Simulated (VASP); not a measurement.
## Ta: single point with PBE

Ta:

```
CELL_PARAMETERS angstrom
0.00000 2.11154 2.11154
2.11154 0.00000 2.11154
2.11154 2.11154 0.00000
ATOMIC_POSITIONS crystal
Ta 0.00000 0.00000 0.00000
```

This isn't the form of Ta at room conditions, which is bcc.

```json
{
  "Program": "VASP 6.6.1",
  "Task": "single point",
  "Functional": "PBE",
  "Potentials or basis": "VASP PAW PBE potentials, release 64 (Ta_pv)",
  "Cutoff": "500 eV",
  "k mesh": "18 × 18 × 18",
  "Occupations": "gaussian, width 0.1 eV",
  "Spin": "no spin polarisation",
  "Dipole correction": "no",
  "Further INCAR settings": "ALGO = Normal; EDIFF = 1e-06; NBANDS = 12"
}
```

```
Pressure               : 0.0 GPa
Band gap on the k mesh : zero (an odd number of electrons rules out a gap without spin polarisation)
```

Levels at points of the mesh, in eV from the Fermi level:
```tsv
k point	band 3	band 4	band 5	band 6	band 7	band 8
(0.00, 0.00, 0.00)	-33.64	-8.12	0.44	0.44	0.44	3.43
(0.50, 0.00, 0.00)	-33.78	-4.61	0.22	0.22	0.66	5.75
(0.50, 0.50, 0.00)	-34.00	-4.38	-3.33	2.87	5.74	6.44
```

Wall time 26 s on 1 thread of Intel Xeon 8481C, with other jobs on the host, peak memory 0.17 GiB.

Caveat: spin-orbit coupling is left out, which moves the levels of the heavy elements.
